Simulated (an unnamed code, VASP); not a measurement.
La2LuN3: VASP beside the unnamed code

```
La Lu N
1.0
     3.61852    0.00000    0.00000
    -1.80926    3.13373    0.00000
     0.00000    0.00000    8.93793
La Lu N
2 1 3
Direct
  0.33333 0.66667 0.67607
  0.66667 0.33333 0.32393
  0.00000 0.00000 0.00000
  0.00000 0.00000 0.50000
  0.33333 0.66667 0.14900
  0.66667 0.33333 0.85100
```

Change from the starting cell: species swapped into the Na3BrCl2 type (P-3m1, No. 164).

Alike in both runs: functional PBE; k mesh 12 × 12 × 4; occupations gaussian, width 0.01 eV; no spin polarisation.

The unnamed code relaxed the structure, and its values are those at the end. VASP's run is a single point on that final structure, the one shown.

|  | VASP | unnamed code |
| --- | --- | --- |
| version | VASP 6.6.1 | unnamed code |
| potentials or method | VASP PAW PBE potentials, release 64 (La, Lu, N) | scalar-relativistic, plane waves, PAW |
| plane-wave cutoff (eV) | 520 | 420 |
| valence electrons in the cell | 62 | 62 |

|  | VASP | unnamed code | unnamed code less VASP |
| --- | --- | --- | --- |
| gap on the k mesh at the Fermi level (eV) | 0.24 | 0.24 | +0.007 |
| least direct gap on the mesh (eV) | 0.26 | 0.26 | +0.001 |
| pressure (GPa) | 0.0 | 0.0 | +0.02 |
| rms of the force components (eV/Å) | 0.016 | 0.001 | -0.0145 |

Spin-orbit coupling is off throughout.

Cost of the runs:

- unnamed code: 193 s of wall time on 1 thread of an Arm Neoverse N1, started by `dft run input.yaml --threads 1 --pin off --max-ram 2560MiB --backend cpu --events-out ev --progress --plain --runs-dir out`.

Each run was timed once on a host shared with other jobs, which can slow it. The unnamed code's time covers its whole relaxation, of 4 steps. The unnamed code was a development build. These times show the scale of the cost.
